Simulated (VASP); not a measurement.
# In3BiN2 (P4/mmm) in VASP: single point with PBE

Aim: the single point of In3BiN2 with PBE.

All numbers are computed with VASP 6.6.1; they aren't measurements. Logs are shortened: lines on timing, memory, paths and dates and some standing lists are left out, and cuts for length are marked.

## Step 1: The cell of the first run

It takes space group P4/mmm (No. 123, tetragonal). The conventional cell has a = 4.699 Å, b = 4.699 Å, c = 8.875 Å, α = 90.00°, β = 90.00°, γ = 90.00°. Within 3.9 Å of In (site symmetry 4mm) lie 2 In at 2.95 to 2.98 Å and 4 N at 3.77 Å. In (site symmetry 4/mmm) has 4 N at 2.35 Å and 2 In at 2.95 Å within 3.1 Å. Within 3.1 Å of Bi (site symmetry 4/mmm) lie 4 N at 2.35 Å. N (site symmetry mmm) has 2 In at 2.35 Å and 2 Bi at 2.35 Å within 3.1 Å.

The cell was generated, and may not be a known phase.

## Step 2: Single point, PBE

The input, INCAR:

```
PREC = Accurate ; ENCUT = 600
EDIFF = 1E-6 ; ISMEAR = 0
SIGMA = 0.15 ; LREAL = F
LASPH = T ; NELM = 120
ALGO = Normal ; ISIF = 2
LWAVE = F ; LCHARG = T
GGA = PE ; LELF = T
LVHAR = T ; NBANDS = 41
GGA_COMPAT = F
```

The input, KPOINTS:

```
regular mesh
0
Gamma
  3 3 2
```

The input, POSCAR:

```
In3BiN2
1.0
    4.6994113166      0.0000000000      0.0000000000
    0.0000000000      4.6994113166      0.0000000000
    0.0000000000      0.0000000000      8.8748230795
In Bi N
3 1 2
Direct
    0.5000000000      0.5000000000      0.1679387994
    0.5000000000      0.5000000000      0.8320612006
    0.5000000000      0.5000000000      0.5000000000
    0.0000000000      0.0000000000      0.5000000000
    0.0000000000      0.5000000000      0.5000000000
    0.5000000000      0.0000000000      0.5000000000
```

Potentials or basis: VASP PAW PBE potentials, release 64 (In_d, Bi_d, N).

Launch:

```sh
> cat potpaw_PBE.64/In_d/POTCAR potpaw_PBE.64/Bi_d/POTCAR potpaw_PBE.64/N/POTCAR > POTCAR
> mpirun -np 1 vasp_std > vasp.out
```

OUTCAR:

```text
PREC = Accurate
   ENCUT = 600
   EDIFF = 1E-6
   ISMEAR = 0
   LREAL = F
   LASPH = T
   NELM = 120
   ISIF = 2
   GGA = PE

 ion  position               nearest neighbor table
   1  0.500  0.500  0.168-   3 2.95   2 2.98
   2  0.500  0.500  0.832-   3 2.95   1 2.98
   3  0.500  0.500  0.500-   5 2.35   6 2.35   6 2.35   5 2.35   1 2.95   2 2.95   4 3.32   4 3.32
                             4 3.32   4 3.32
   4  0.000  0.000  0.500-   5 2.35   6 2.35   5 2.35   6 2.35   3 3.32   3 3.32   3 3.32   3 3.32

   5  0.000  0.500  0.500-   3 2.35   4 2.35   4 2.35   3 2.35
   6  0.500  0.000  0.500-   3 2.35   4 2.35   3 2.35   4 2.35

  LATTYP: Found a simple tetragonal cell.
 ALAT       =     4.6994113166
 C/A-ratio  =     1.8884967673

  Lattice vectors:

 A1 = (   4.6994113166,   0.0000000000,   0.0000000000)
 A2 = (   0.0000000000,   4.6994113166,   0.0000000000)
 A3 = (   0.0000000000,   0.0000000000,   8.8748230795)

Analysis of symmetry for initial positions (statically):
=====================================================================
 Subroutine PRICEL returns:
 Original cell was already a primitive cell.

 Routine SETGRP: Setting up the symmetry group for a
 simple tetragonal supercell.

 Subroutine GETGRP returns: Found 16 space group operations
 (whereof 16 operations were pure point group operations)
 out of a pool of 16 trial point group operations.

The static configuration has the point symmetry D_4h.

Analysis of symmetry for dynamics (positions and initial velocities):
=====================================================================
 Subroutine PRICEL returns:
 Original cell was already a primitive cell.

 Routine SETGRP: Setting up the symmetry group for a
 simple tetragonal supercell.

 Subroutine GETGRP returns: Found 16 space group operations
 (whereof 16 operations were pure point group operations)
 out of a pool of 16 trial point group operations.

The dynamic configuration has the point symmetry D_4h.

 Subroutine INISYM returns: Found 16 space group operations
 (whereof 16 operations are pure point group operations),
 and found     1 'primitive' translations

----------------------------------------------------------------------------------------

                                     Primitive cell

  volume of cell :     195.9957

  direct lattice vectors                    reciprocal lattice vectors
     4.699411317  0.000000000  0.000000000     0.212792610  0.000000000  0.000000000
     0.000000000  4.699411317  0.000000000     0.000000000  0.212792610  0.000000000
     0.000000000  0.000000000  8.874823080     0.000000000  0.000000000  0.112678303

  length of vectors
     4.699411317  4.699411317  8.874823080     0.212792610  0.212792610  0.112678303

  position of ions in fractional coordinates (direct lattice)
     0.500000000  0.500000000  0.167938799
     0.500000000  0.500000000  0.832061201
     0.500000000  0.500000000  0.500000000
     0.000000000  0.000000000  0.500000000
     0.000000000  0.500000000  0.500000000
     0.500000000  0.000000000  0.500000000

  ion indices of the primitive-cell ions
   primitive index   ion index
                 1           1
                 2           2
                 3           3
                 4           4
                 5           5
                 6           6

----------------------------------------------------------------------------------------

 KPOINTS: regular mesh

Automatic generation of k-mesh.
 Grid dimensions read from file:
 generate k-points for:    3    3    2

 Generating k-lattice:

  Cartesian coordinates                     Fractional coordinates (reciprocal lattice)
     0.070930870  0.000000000  0.000000000     0.333333333  0.000000000  0.000000000
     0.000000000  0.070930870  0.000000000     0.000000000  0.333333333  0.000000000
     0.000000000  0.000000000  0.056339151     0.000000000  0.000000000  0.500000000

  Length of vectors
     0.070930870  0.070930870  0.056339151

  Shift w.r.t. Gamma in fractional coordinates (k-lattice)
     0.000000000  0.000000000  0.000000000

 Subroutine IBZKPT returns following result:
 ===========================================

 Found      6 irreducible k-points:

 Following reciprocal coordinates:
            Coordinates               Weight
  0.000000  0.000000  0.000000      1.000000
  0.333333  0.000000  0.000000      4.000000
  0.333333  0.333333  0.000000      4.000000
  0.000000  0.000000  0.500000      1.000000
  0.333333  0.000000  0.500000      4.000000
  0.333333  0.333333  0.500000      4.000000
   k-points           NKPTS =      6   k-points in BZ     NKDIM =      6   number of bands    NBANDS=     41
   number of dos      NEDOS =    301   number of ions     NIONS =      6
   total plane-waves  NPLWV = 115200
   dimension x,y,z NGX =    40 NGY =   40 NGZ =   72
   dimension x,y,z NGXF=    80 NGYF=   80 NGZF=  144
   ions per type =               3   1   2
   NGX,Y,Z   is equivalent  to a cutoff of  14.15, 14.15, 13.49 a.u.
   NGXF,Y,Z  is equivalent  to a cutoff of  28.30, 28.30, 26.97 a.u.
 SYSTEM =  unknown system
   PREC   = accura    normal or accurate (medium, high low for compatibility)
   ISTART =      0    job   : 0-new  1-cont  2-samecut
   ICHARG =      2    charge: 1-file 2-atom 10-const
   ISPIN  =      1    spin polarized calculation?
   LNONCOLLINEAR =      F non collinear calculations
   LSORBIT =      F    spin-orbit coupling
   LASPH  =      T    aspherical Exc in radial PAW
   ENCUT  =  600.0 eV  44.10 Ry    6.64 a.u.   9.39  9.39 17.73*2*pi/ulx,y,z
   NELM   =    120;   NELMIN=  2; NELMDL= -5     # of ELM steps
   EDIFF  = 0.1E-05   stopping-criterion for ELM
   LREAL  =      F    real-space projection
   EDIFFG = 0.1E-04   stopping-criterion for IOM
   NSW    =      0    number of steps for IOM
   IBRION =     -1    ionic relax: 0-MD 1-quasi-New 2-CG
   NFREE  =      0    steps in history (QN), initial steepest desc. (CG)
   ISIF   =      2    stress and relaxation
   ISYM   =      2    0-nonsym 1-usesym 2-fastsym
   POTIM  = 0.5000    time-step for ionic-motion
   TEBEG  =    0.0;   TEEND  =   0.0 temperature during run
   PSTRESS=    0.0 pullay stress
   NELECT =      64.0000    total number of electrons
   NUPDOWN=      -1.0000    fix difference up-down
   EMIN   =  10.00;   EMAX   =-10.00  energy-range for DOS
   EFERMI =   0.00;   METHOD = LEGACY
   ISMEAR =     0;   SIGMA  =   0.15  broadening in eV -4-tet -1-fermi 0-gaus
   EFERMI_NEDOS =   21; number of points for ismear=-14 and -15
   IALGO  =     38    algorithm
   IMIX   =      4    mixing-type and parameters
     AMIX     =   0.40;   BMIX     =  1.00
     AMIX_MAG =   1.60;   BMIX_MAG =  1.00
  volume/ion in A,a.u.               =      32.67       220.44
  Fermi-wavevector in a.u.,A,eV,Ry     =   1.127334  2.130352 17.291399  1.270882
  Thomas-Fermi vector in A             =   2.264020
   LORBIT       =      0    0 simple, 1 ext, 2 COOP (PROOUT), +10 PAW based schemes
   GGA     = PE    functional components
   LHFCALC =     F    Hartree Fock is set to
   AEXX    =    0.0000 exact exchange contribution
   IVDW    =     0    specifies the selected vdW correction
   LEPSILON=     F    determine dielectric tensor
   LRPA    =     F    only Hartree local field effects (RPA)
 non-spin polarized calculation
 Gauss-broadening in eV      SIGMA  =   0.15
  energy-cutoff  :      600.00
  volume of cell :      196.00
 maximum number of plane-waves:      6575
 NGX is ok and might be reduce to    40

 number of electron      64.0000017 magnetization

 Free energy of the ion-electron system (eV)
  ---------------------------------------------------
  ext. energy  EPLUGINS =         0.00000000
  ---------------------------------------------------
  free energy    TOTEN  =       -22.44921956 eV

  energy without entropy =      -22.39799976  energy(sigma->0) =      -22.42360966

 E-fermi :   3.3163     XC(G=0):  -7.9574

 val. band max:        3.2945872288   @ k =   0.3333   0.3333   0.0000
 cond. band min:       3.3958663021   @ k =   0.3333   0.0000   0.0000
 fundamental gap:      0.1012790733
 Fermi energy:         3.3163141071

 k-point     1 :       0.0000    0.0000    0.0000
  band No.  band energies     occupation
      1     -19.4440      2.00000
      2     -19.3210      2.00000
      3     -19.3210      2.00000
      4     -19.2448      2.00000
      5     -19.1576      2.00000
      6     -12.1472      2.00000
[... 33 lines left out ...]
     40       7.2140      0.00000
     41       8.5943      0.00000

 k-point     2 :       0.3333    0.0000    0.0000
  band No.  band energies     occupation
      1     -19.4351      2.00000
      2     -19.3237      2.00000
      3     -19.3209      2.00000
      4     -19.2189      2.00000
      5     -19.1593      2.00000
      6     -11.9960      2.00000
[... 33 lines left out ...]
     40       8.1415      0.00000
     41       8.7480      0.00000

 k-point     3 :       0.3333    0.3333    0.0000
  band No.  band energies     occupation
      1     -19.4261      2.00000
      2     -19.3237      2.00000
      3     -19.3236      2.00000
      4     -19.1953      2.00000
      5     -19.1637      2.00000
      6     -11.9801      2.00000
[... 33 lines left out ...]
     40       7.3046      0.00000
     41       7.5836      0.00000

 k-point     4 :       0.0000    0.0000    0.5000
  band No.  band energies     occupation
      1     -19.4440      2.00000
      2     -19.3210      2.00000
      3     -19.3210      2.00000
      4     -19.2448      2.00000
      5     -19.1576      2.00000
      6     -12.1327      2.00000
[... 33 lines left out ...]
     40       8.6350      0.00000
     41       8.7757      0.00000

 k-point     5 :       0.3333    0.0000    0.5000
  band No.  band energies     occupation
      1     -19.4351      2.00000
      2     -19.3237      2.00000
      3     -19.3209      2.00000
      4     -19.2189      2.00000
      5     -19.1593      2.00000
      6     -11.8931      2.00000
[... 33 lines left out ...]
     40       8.4493      0.00000
     41       9.7716      0.00000

 k-point     6 :       0.3333    0.3333    0.5000
  band No.  band energies     occupation
      1     -19.4261      2.00000
      2     -19.3237      2.00000
      3     -19.3236      2.00000
      4     -19.1953      2.00000
      5     -19.1637      2.00000
      6     -11.8916      2.00000
[... 33 lines left out ...]
     40       7.8018      0.00000
     41       7.9609      0.00000

------------------------ aborting loop because EDIFF is reached ----------------------------------------

  FORCE on cell =-STRESS in cart. coord.  units (eV):
  Direction    XX          YY          ZZ          XY          YZ          ZX
  --------------------------------------------------------------------------------------
  -------------------------------------------------------------------------------------
  Total        0.3148814      0.3148814      0.2628246      0.0000000      0.0000000      0.0000000
  in kB        2.5740147      2.5740147      2.1484733      0.0000000      0.0000000      0.0000000
  external PRESSURE =       2.4321675 kB  Pullay stress =       0.0000000 kB

 VOLUME and BASIS-vectors are now :
 -----------------------------------------------------------------------------
  energy-cutoff  :      600.00
  volume of cell :      196.00
      direct lattice vectors                 reciprocal lattice vectors
     4.699411317  0.000000000  0.000000000     0.212792610  0.000000000  0.000000000
     0.000000000  4.699411317  0.000000000     0.000000000  0.212792610  0.000000000
     0.000000000  0.000000000  8.874823080     0.000000000  0.000000000  0.112678303

 POSITION                                       TOTAL-FORCE (eV/Angst)
 -----------------------------------------------------------------------------------
      2.34971      2.34971      1.49043         0.000000      0.000000      0.002806
      2.34971      2.34971      7.38440        -0.000000      0.000000     -0.002806
      2.34971      2.34971      4.43741         0.000000     -0.000000      0.000000
      0.00000      0.00000      4.43741         0.000000     -0.000000      0.000000
      0.00000      2.34971      4.43741         0.000000     -0.000000      0.000000
      2.34971      0.00000      4.43741         0.000000     -0.000000      0.000000
 -----------------------------------------------------------------------------------
    total drift:                               -0.000000     -0.000000     -0.000000

  FREE ENERGIE OF THE ION-ELECTRON SYSTEM (eV)
  ---------------------------------------------------
  free  energy   TOTEN  =       -22.4492195619 eV

  energy  without entropy=      -22.3979997593  energy(sigma->0) =      -22.42360966
```

It took 2.6 min on 1 thread of Intel Xeon (Emerald Rapids), shared host; peak memory 0.35 GiB.

Results:

```
Free energy            : -22.4492 eV
Pressure               : 0.2 GPa
Band gap on the k mesh : 0.10 eV (least direct gap 0.11 eV)
```

Forces on the atoms (eV/Å):
```
In   0.000  0.000  0.003
In   0.000  0.000 -0.003
In   0.000  0.000  0.000
Bi   0.000  0.000  0.000
N    0.000  0.000  0.000
N    0.000  0.000  0.000
```

Levels at points of the mesh, in eV from the valence-band top:
| k point | band 30 | band 31 | band 32 | band 33 | band 34 | band 35 |
| --- | --- | --- | --- | --- | --- | --- |
| (0.00, 0.00, 0.00) | -2.36 | -2.19 | -1.15 | 1.67 | 1.79 | 1.79 |
| (0.00, 0.00, 0.50) | -2.36 | -1.15 | -0.82 | 0.19 | 1.66 | 1.66 |

Caveat: the k points lie up to 0.45 Å⁻¹ apart; spin-orbit coupling is left out, which moves the levels of the heavy elements.
